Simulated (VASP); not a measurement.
A run of VASP 6.6.1 is set up as follows.

File INCAR:

```
SYSTEM = Zr2Si4GePd
PREC = Accurate ; ENCUT = 500
EDIFF = 1E-6 ; ISMEAR = 0
SIGMA = 0.1 ; LREAL = .False.
LASPH = .True. ; NELM = 120
ALGO = Normal ; ISIF = 2
LWAVE = .False. ; LCHARG = .False.
GGA = PE ; NBANDS = 42
GGA_COMPAT = .False.
```

File KPOINTS:

```
Automatic mesh
0
Gamma
  4 4 4
  0 0 0
```

POSCAR

```
Zr2Si4GePd
1.0
   -2.9609008112      2.9609008112      3.7796622113
    2.9609008112     -2.9609008112      3.7796622113
    2.9609008112      2.9609008112     -3.7796622113
Zr Si Ge Pd
2 4 1 1
Direct
    0.5000000000      0.0000000000      0.5000000000
    0.0000000000      0.5000000000      0.5000000000
    0.9533315796      0.5511730113      0.0000000000
    0.5511730113      0.9533315796      0.0000000000
    0.0466684204      0.0466684204      0.5978414318
    0.4488269887      0.4488269887      0.4021585682
    0.5000000000      0.5000000000      0.0000000000
    0.0000000000      0.0000000000      0.0000000000
```

Potentials or basis: VASP PAW PBE potentials, release 64 (Zr_sv, Si, Ge_d, Pd).

The run is started by

```sh
$ cat potpaw_PBE.64/Zr_sv/POTCAR potpaw_PBE.64/Si/POTCAR potpaw_PBE.64/Ge_d/POTCAR potpaw_PBE.64/Pd/POTCAR > POTCAR
$ mpirun -np 1 vasp_std > vasp.out
```

Question: What does it give for the pressure?

Answer: 0.0 GPa.

Question: What does it give for the band gap on the k mesh?

Answer: Zero (bands 32 and 33 overlap by 0.33 eV).

Forces in eV/Å, atoms in the order of the input:
```
Zr   0.000  0.000  0.000
Zr   0.000  0.000  0.000
Si  -0.002  0.002  0.009
Si   0.002 -0.002  0.009
Si  -0.002 -0.002 -0.009
Si   0.002  0.002 -0.009
Ge   0.000  0.000  0.000
Pd   0.000  0.000  0.000
```

Time and hardware: the PBE single point behind this (8 atoms in its input) took 1.9 min of wall time on one MPI rank of Intel Xeon (Emerald Rapids). The host was shared with other jobs.
